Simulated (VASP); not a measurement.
A run of VASP 6.6.1:

File INCAR:

```
SYSTEM = MgS
ALGO = Normal ; EDIFF = 1E-6
ENCUT = 600 ; GGA = PE
GGA_COMPAT = .FALSE. ; ISIF = 2
ISMEAR = -1 ; LASPH = .TRUE.
LCHARG = .FALSE. ; LREAL = .FALSE.
LWAVE = .FALSE. ; NBANDS = 11
NELM = 120 ; PREC = Accurate
SIGMA = 0.02
```

The input KPOINTS:

```
k-points
0
G
  6 6 6
  0 0 0
```

File POSCAR:

```
MgS
1.0
    0.0000000000      2.6016500000      2.6016500000
    2.6016500000      0.0000000000      2.6016500000
    2.6016500000      2.6016500000      0.0000000000
Mg S
1 1
Direct
    0.0000000000      0.0000000000      0.0000000000
    0.5000000000      0.5000000000      0.5000000000
```

Potentials or basis: VASP PAW PBE potentials, release 64 (Mg, S).

Command:

```bash
$ cat potpaw_PBE.64/Mg/POTCAR potpaw_PBE.64/S/POTCAR > POTCAR
$ mpirun -np 1 vasp_std > vasp.out
```

Hardware: 1 thread of Intel Xeon 8481C, on a shared host.

Problem. How long does it take, and how much memory?

Solution. It took 11 s on 1 thread of Intel Xeon 8481C, on a shared host, peak memory 0.17 GiB. Counts: scf iterations 12, k points 16.
